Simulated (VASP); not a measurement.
# ScAs4 (I4/m) in VASP: further runs

Runs on ScAs4. Level: PBE. Tasks: single point, relaxation of cell and atoms.

Everything below comes from runs of VASP 6.6.1. Logs are shortened: lines on timing, memory, paths and dates and some standing lists are left out, and cuts for length are marked.

## 1. The cell of the first run

Symmetry: I4/m, No. 87, tetragonal system. Conventional cell: a = 7.399 Å, b = 7.399 Å, c = 3.661 Å, α = 90.00°, β = 90.00°, γ = 90.00°. Sc (site symmetry 4/m) has 12 As at 3.01 to 3.08 Å and 2 Sc at 3.66 Å within 4.0 Å. As (site symmetry m) has 6 As at 2.52 to 3.16 Å and 3 Sc at 3.01 to 3.08 Å within 3.3 Å.

The cell was generated, and may not be a known phase.

## 2. Single point, PBE, collinear spin

Contents of INCAR:

```
PREC = Accurate
ENCUT = 500
EDIFF = 1E-6
ISMEAR = 0
SIGMA = 0.1
LREAL = False
LASPH = True
NELM = 200
ALGO = Normal
ISIF = 2
LWAVE = False
LCHARG = False
ISPIN = 2
MAGMOM = 1 0 0 0 0
LORBIT = 11
LMAXMIX = 4
GGA = PE
NBANDS = 28
GGA_COMPAT = False
```

Contents of KPOINTS:

```
regular mesh
0
Gamma
  6 6 6
```

Contents of POSCAR:

```
ScAs4
1.0
   -3.6992780674      3.6992780674      1.8303566342
    3.6992780674     -3.6992780674      1.8303566342
    3.6992780674      3.6992780674     -1.8303566342
Sc As
1 4
Direct
    0.0000000000      0.0000000000      0.0000000000
    0.3551908958      0.1985172517      0.5537081476
    0.6448091042      0.8014827483      0.4462918524
    0.8014827483      0.3551908958      0.1566736441
    0.1985172517      0.6448091042      0.8433263559
```

Potentials or basis: VASP PAW PBE potentials, release 64 (Sc_sv, As).

Run with:

```
cat potpaw_PBE.64/Sc_sv/POTCAR potpaw_PBE.64/As/POTCAR > POTCAR
mpirun -np 1 vasp_std > vasp.out
```

OUTCAR:

```text
PREC = Accurate
   ENCUT = 500
   EDIFF = 1E-6
   ISMEAR = 0
   LREAL = False
   LASPH = True
   NELM = 200
   ISIF = 2
   ISPIN = 2
   LORBIT = 11
   GGA = PE

 ion  position               nearest neighbor table
   1  0.000  0.000  0.000-   4 3.01   5 3.01   2 3.01   3 3.01   3 3.08   2 3.08   3 3.08   2 3.08
                             5 3.08   4 3.08   5 3.08   4 3.08
   2  0.355  0.199  0.554-   3 2.52   3 2.52   1 3.01   1 3.08   1 3.08
   3  0.645  0.801  0.446-   2 2.52   2 2.52   1 3.01   1 3.08   1 3.08
   4  0.801  0.355  0.157-   5 2.52   5 2.52   1 3.01   1 3.08   1 3.08
   5  0.199  0.645  0.843-   4 2.52   4 2.52   1 3.01   1 3.08   1 3.08

  LATTYP: Found a body centered tetragonal cell.
 ALAT       =     7.3985561348
 C/A-ratio  =     0.4947875236

  Lattice vectors:

 A1 = (  -3.6992780674,   3.6992780674,   1.8303566342)
 A2 = (   3.6992780674,  -3.6992780674,   1.8303566342)
 A3 = (   3.6992780674,   3.6992780674,  -1.8303566342)

Analysis of symmetry for initial positions (statically):
=====================================================================
 Subroutine PRICEL returns:
 Original cell was already a primitive cell.

 Routine SETGRP: Setting up the symmetry group for a
 body centered tetragonal supercell.

 Subroutine GETGRP returns: Found  8 space group operations
 (whereof  8 operations were pure point group operations)
 out of a pool of 16 trial point group operations.

The static configuration has the point symmetry C_4h.

Analysis of symmetry for dynamics (positions and initial velocities):
=====================================================================
 Subroutine PRICEL returns:
 Original cell was already a primitive cell.

 Routine SETGRP: Setting up the symmetry group for a
 body centered tetragonal supercell.

 Subroutine GETGRP returns: Found  8 space group operations
 (whereof  8 operations were pure point group operations)
 out of a pool of 16 trial point group operations.

The dynamic configuration has the point symmetry C_4h.

Analysis of structural, dynamic, and magnetic symmetry:
=====================================================================
 Subroutine PRICEL returns:
 Original cell was already a primitive cell.

 Routine SETGRP: Setting up the symmetry group for a
 body centered tetragonal supercell.

 Subroutine GETGRP returns: Found  8 space group operations
 (whereof  8 operations were pure point group operations)
 out of a pool of 16 trial point group operations.

The overall configuration has the point symmetry C_4h.

 Subroutine INISYM returns: Found  8 space group operations
 (whereof  8 operations are pure point group operations),
 and found     1 'primitive' translations

----------------------------------------------------------------------------------------

                                     Primitive cell

  volume of cell :     100.1912

  direct lattice vectors                    reciprocal lattice vectors
    -3.699278067  3.699278067  1.830356634     0.000000000  0.135161507  0.273170808
     3.699278067 -3.699278067  1.830356634     0.135161507  0.000000000  0.273170808
     3.699278067  3.699278067 -1.830356634     0.135161507  0.135161507  0.000000000

  length of vectors
     5.542519450  5.542519450  5.542519450     0.304780123  0.304780123  0.191147237

  position of ions in fractional coordinates (direct lattice)
     0.000000000  0.000000000  0.000000000
     0.355190896  0.198517252  0.553708148
     0.644809104  0.801482748  0.446291852
     0.801482748  0.355190896  0.156673644
     0.198517252  0.644809104  0.843326356

  ion indices of the primitive-cell ions
   primitive index   ion index
                 1           1
                 2           2
                 3           3
                 4           4
                 5           5

----------------------------------------------------------------------------------------

 KPOINTS: regular mesh

Automatic generation of k-mesh.
 Grid dimensions read from file:
[... 23 lines left out ...]
  0.166667 -0.000000  0.000000      8.000000
  0.333333 -0.000000  0.000000      8.000000
  0.500000  0.000000  0.000000      4.000000
  0.166667  0.166667  0.000000      8.000000
  0.333333  0.166667  0.000000      8.000000
[... 16 lines left out ...]
 -0.333333  0.333333 -0.166667      4.000000
 -0.166667  0.333333  0.166667      8.000000
 [... further k-points ...]
   k-points           NKPTS =     36   k-points in BZ     NKDIM =     36   number of bands    NBANDS=     28
   number of dos      NEDOS =    301   number of ions     NIONS =      5
   total plane-waves  NPLWV =  64000
   dimension x,y,z NGX =    40 NGY =   40 NGZ =   40
   dimension x,y,z NGXF=    80 NGYF=   80 NGZF=   80
   ions per type =               1   4
   NGX,Y,Z   is equivalent  to a cutoff of  12.00, 12.00, 12.00 a.u.
   NGXF,Y,Z  is equivalent  to a cutoff of  24.00, 24.00, 24.00 a.u.
 SYSTEM =  unknown system
   PREC   = accura    normal or accurate (medium, high low for compatibility)
   ISTART =      0    job   : 0-new  1-cont  2-samecut
   ICHARG =      2    charge: 1-file 2-atom 10-const
   ISPIN  =      2    spin polarized calculation?
   LNONCOLLINEAR =      F non collinear calculations
   LSORBIT =      F    spin-orbit coupling
   LASPH  =      T    aspherical Exc in radial PAW
   ENCUT  =  500.0 eV  36.75 Ry    6.06 a.u.  10.11 10.11 10.11*2*pi/ulx,y,z
   NELM   =    200;   NELMIN=  2; NELMDL= -5     # of ELM steps
   EDIFF  = 0.1E-05   stopping-criterion for ELM
   LREAL  =      F    real-space projection
   EDIFFG = 0.1E-04   stopping-criterion for IOM
   NSW    =      0    number of steps for IOM
   IBRION =     -1    ionic relax: 0-MD 1-quasi-New 2-CG
   NFREE  =      0    steps in history (QN), initial steepest desc. (CG)
   ISIF   =      2    stress and relaxation
   ISYM   =      2    0-nonsym 1-usesym 2-fastsym
   POTIM  = 0.5000    time-step for ionic-motion
   TEBEG  =    0.0;   TEEND  =   0.0 temperature during run
   PSTRESS=    0.0 pullay stress
   NELECT =      31.0000    total number of electrons
   NUPDOWN=      -1.0000    fix difference up-down
   EMIN   =  10.00;   EMAX   =-10.00  energy-range for DOS
   EFERMI =   0.00;   METHOD = LEGACY
   ISMEAR =     0;   SIGMA  =   0.10  broadening in eV -4-tet -1-fermi 0-gaus
   EFERMI_NEDOS =   21; number of points for ismear=-14 and -15
   IALGO  =     38    algorithm
   IMIX   =      4    mixing-type and parameters
     AMIX     =   0.40;   BMIX     =  1.00
     AMIX_MAG =   1.60;   BMIX_MAG =  1.00
  volume/ion in A,a.u.               =      20.04       135.22
  Fermi-wavevector in a.u.,A,eV,Ry     =   1.107267  2.092430 16.681276  1.226039
  Thomas-Fermi vector in A             =   2.243778
   LORBIT       =     11    0 simple, 1 ext, 2 COOP (PROOUT), +10 PAW based schemes
   GGA     = PE    functional components
   LHFCALC =     F    Hartree Fock is set to
   AEXX    =    0.0000 exact exchange contribution
   IVDW    =     0    specifies the selected vdW correction
   LEPSILON=     F    determine dielectric tensor
   LRPA    =     F    only Hartree local field effects (RPA)
 spin polarized calculation
 Gauss-broadening in eV      SIGMA  =   0.10
  energy-cutoff  :      500.00
  volume of cell :      100.19
 maximum number of plane-waves:      2571
   NGX = 21   NGY = 21   NGZ = 21

 number of electron      31.0000001 magnetization       0.0010828

 number of electron      31.0000001 magnetization      -0.0000339

 Free energy of the ion-electron system (eV)
  ---------------------------------------------------
  ext. energy  EPLUGINS =         0.00000000
  ---------------------------------------------------
  free energy    TOTEN  =       -26.59361090 eV

  energy without entropy =      -26.58062605  energy(sigma->0) =      -26.58711847

 E-fermi :   5.5368     XC(G=0): -10.4737

 val. band max:        5.5228173666   @ k =  -0.3333   0.1667   0.0000
 cond. band min:       5.5399171591   @ k =  -0.3333   0.3333   0.1667
 fundamental gap:      0.0170997925
 Fermi energy:         5.5367977077

 spin component 1

 k-point     1 :       0.0000    0.0000    0.0000
  band No.  band energies     occupation
      1     -44.3724      1.00000
      2     -23.0212      1.00000
      3     -23.0212      1.00000
      4     -22.9144      1.00000
      5      -8.5570      1.00000
      6      -6.3669      1.00000
[... 709 lines left out ...]
     26      10.5241      0.00000
     27      12.5718      0.00000

 [... further k-points ...]

 spin component 2

 k-point     1 :       0.0000    0.0000    0.0000
  band No.  band energies     occupation
      1     -44.3722      1.00000
      2     -23.0211      1.00000
      3     -23.0211      1.00000
      4     -22.9143      1.00000
      5      -8.5570      1.00000
      6      -6.3669      1.00000
[... 709 lines left out ...]
     26      10.5241      0.00000
     27      12.5718      0.00000

 [... further k-points ...]

 [bands above 27 left out]

------------------------ aborting loop because EDIFF is reached ----------------------------------------

  FORCE on cell =-STRESS in cart. coord.  units (eV):
  Direction    XX          YY          ZZ          XY          YZ          ZX
  --------------------------------------------------------------------------------------
  -------------------------------------------------------------------------------------
  Total        0.1967981      0.1967981      0.1915129      0.0000005      0.0000000     -0.0000000
  in kB        3.1470368      3.1470368      3.0625206      0.0000072      0.0000000     -0.0000000
  external PRESSURE =       3.1188647 kB  Pullay stress =       0.0000000 kB

 VOLUME and BASIS-vectors are now :
 -----------------------------------------------------------------------------
  energy-cutoff  :      500.00
  volume of cell :      100.19
      direct lattice vectors                 reciprocal lattice vectors
    -3.699278067  3.699278067  1.830356634     0.000000000  0.135161507  0.273170808
     3.699278067 -3.699278067  1.830356634     0.135161507  0.000000000  0.273170808
     3.699278067  3.699278067 -1.830356634     0.135161507  0.135161507  0.000000000

 POSITION                                       TOTAL-FORCE (eV/Angst)
 -----------------------------------------------------------------------------------
      0.00000      0.00000      0.00000         0.000000     -0.000000     -0.000000
      1.46874      2.62790     -0.00000        -0.024506      0.042863     -0.000000
      2.23054      1.07138      1.83036         0.024506     -0.042863      0.000000
     -1.07138      2.23054      1.83036         0.042863      0.024506     -0.000000
      4.77066      1.46874      0.00000        -0.042863     -0.024506      0.000000
 -----------------------------------------------------------------------------------
    total drift:                                0.000000      0.000000      0.000000

  FREE ENERGIE OF THE ION-ELECTRON SYSTEM (eV)
  ---------------------------------------------------
  free  energy   TOTEN  =       -26.5936108953 eV

  energy  without entropy=      -26.5806260470  energy(sigma->0) =      -26.58711847

 total charge

# of ion       s       p       d       tot
------------------------------------------
    1        2.149   6.086   1.045   9.280
    2        1.297   1.368   0.048   2.713
    3        1.297   1.368   0.048   2.713
    4        1.297   1.368   0.048   2.713
    5        1.297   1.368   0.048   2.713
--------------------------------------------------
tot          7.335  11.560   1.238  20.133

 magnetization (x)

# of ion       s       p       d       tot
------------------------------------------
    1       -0.000  -0.000  -0.000  -0.000
    2       -0.000  -0.000   0.000  -0.000
    3       -0.000  -0.000   0.000  -0.000
    4       -0.000  -0.000   0.000  -0.000
    5       -0.000  -0.000   0.000  -0.000
--------------------------------------------------
tot         -0.000  -0.000  -0.000  -0.000
```

It took 4.3 min on 1 thread of Oxide Virtual Turin-like, shared host; peak memory 0.34 GiB.

What came out:

```yaml
Free_energy: -26.5936 eV
Pressure: 0.3 GPa
Largest_force: 0.049 eV/Å
Net_moment: 0.00 μB per cell
Valence_electrons_inside_the_program's_atomic_spheres: Sc 9.28; As 2.71
```

Forces in eV/Å, atoms in the order of the input:
```
Sc   0.000  0.000  0.000
As  -0.025  0.043  0.000
As   0.025 -0.043  0.000
As   0.043  0.025  0.000
As  -0.043 -0.025  0.000
```

## 3. Single point, PBE

Contents of INCAR:

```
SYSTEM = ScAs4
PREC = Accurate
ENCUT = 500
EDIFF = 1E-6
ISMEAR = 0
SIGMA = 0.1
LREAL = .False.
LASPH = .True.
NELM = 120
ALGO = Normal
ISIF = 2
LWAVE = .False.
LCHARG = .True.
GGA = PE
LELF = .True.
LVHAR = .True.
NBANDS = 24
GGA_COMPAT = .False.
```

Contents of KPOINTS:

```
regular mesh
0
Gamma
  12 12 12
  0 0 0
```

Contents of POSCAR:

```
ScAs4
1.0
   -3.7054401580      3.7054401580      1.8243708458
    3.7054401580     -3.7054401580      1.8243708458
    3.7054401580      3.7054401580     -1.8243708458
Sc As
1 4
Direct
    0.0000000000      0.0000000000      0.0000000000
    0.3553701079      0.1980135786      0.5533836865
    0.6446298921      0.8019864214      0.4466163135
    0.8019864214      0.3553701079      0.1573565293
    0.1980135786      0.6446298921      0.8426434707
```

Potentials or basis: VASP PAW PBE potentials, release 64 (Sc_sv, As).

Run with:

```
cat potpaw_PBE.64/Sc_sv/POTCAR potpaw_PBE.64/As/POTCAR > POTCAR
mpirun -np 1 vasp_std > vasp.out
```

OUTCAR:

```text
SYSTEM = ScAs4
   PREC = Accurate
   ENCUT = 500
   EDIFF = 1E-6
   ISMEAR = 0
   LREAL = .False.
   LASPH = .True.
   NELM = 120
   ISIF = 2
   GGA = PE

 ion  position               nearest neighbor table
   1  0.000  0.000  0.000-   2 3.01   4 3.01   5 3.01   3 3.01   5 3.08   4 3.08   3 3.08   4 3.08
                             2 3.08   3 3.08   5 3.08   2 3.08
   2  0.355  0.198  0.553-   3 2.52   3 2.52   1 3.01   1 3.08   1 3.08
   3  0.645  0.802  0.447-   2 2.52   2 2.52   1 3.01   1 3.08   1 3.08
[... 855 lines left out ...]
  -------------------------------------------------------------------------------------
  Total        0.1326918      0.1326918      0.1592628      0.0000005      0.0000000      0.0000000
  in kB        2.1217875      2.1217875      2.5466680      0.0000072      0.0000000      0.0000000
  external PRESSURE =       2.2634143 kB  Pullay stress =       0.0000000 kB

 VOLUME and BASIS-vectors are now :
 -----------------------------------------------------------------------------
  energy-cutoff  :      500.00
  volume of cell :      100.20
      direct lattice vectors                 reciprocal lattice vectors
    -3.705440158  3.705440158  1.824370846     0.000000000  0.134936736  0.274067085
     3.705440158 -3.705440158  1.824370846     0.134936736  0.000000000  0.274067085
     3.705440158  3.705440158 -1.824370846     0.134936736  0.134936736  0.000000000

 POSITION                                       TOTAL-FORCE (eV/Angst)
 -----------------------------------------------------------------------------------
      0.00000      0.00000      0.00000        -0.000000     -0.000000     -0.000000
      1.46745      2.63361     -0.00000        -0.024579      0.043517      0.000000
      2.23799      1.07183      1.82437         0.024579     -0.043517     -0.000000
     -1.07183      2.23799      1.82437         0.043517      0.024579      0.000000
      4.77727      1.46745      0.00000        -0.043517     -0.024579     -0.000000
 -----------------------------------------------------------------------------------
    total drift:                               -0.000000     -0.000000     -0.000000

  FREE ENERGIE OF THE ION-ELECTRON SYSTEM (eV)
  ---------------------------------------------------
  free  energy   TOTEN  =       -26.5808287510 eV

  energy  without entropy=      -26.5675050455  energy(sigma->0) =      -26.57416690
```

Wall time 11 min (1 thread of Oxide Virtual Turin-like, shared host); peak memory 0.58 GiB.

Results:

- Free energy: -26.5808 eV
- Pressure: 0.2 GPa
- Largest force: 0.050 eV/Å
- Band gap on the k mesh: zero (an odd number of electrons rules out a gap without spin polarisation)

Forces on the atoms (eV/Å):
```
Sc   0.000  0.000  0.000
As  -0.025  0.044  0.000
As   0.025 -0.044  0.000
As   0.044  0.025  0.000
As  -0.044 -0.025  0.000
```

Caveat: an odd number of electrons without spin polarisation forces a metal; a magnetic or distorted state may lie lower.

(Part 1 of 2 ends here.)
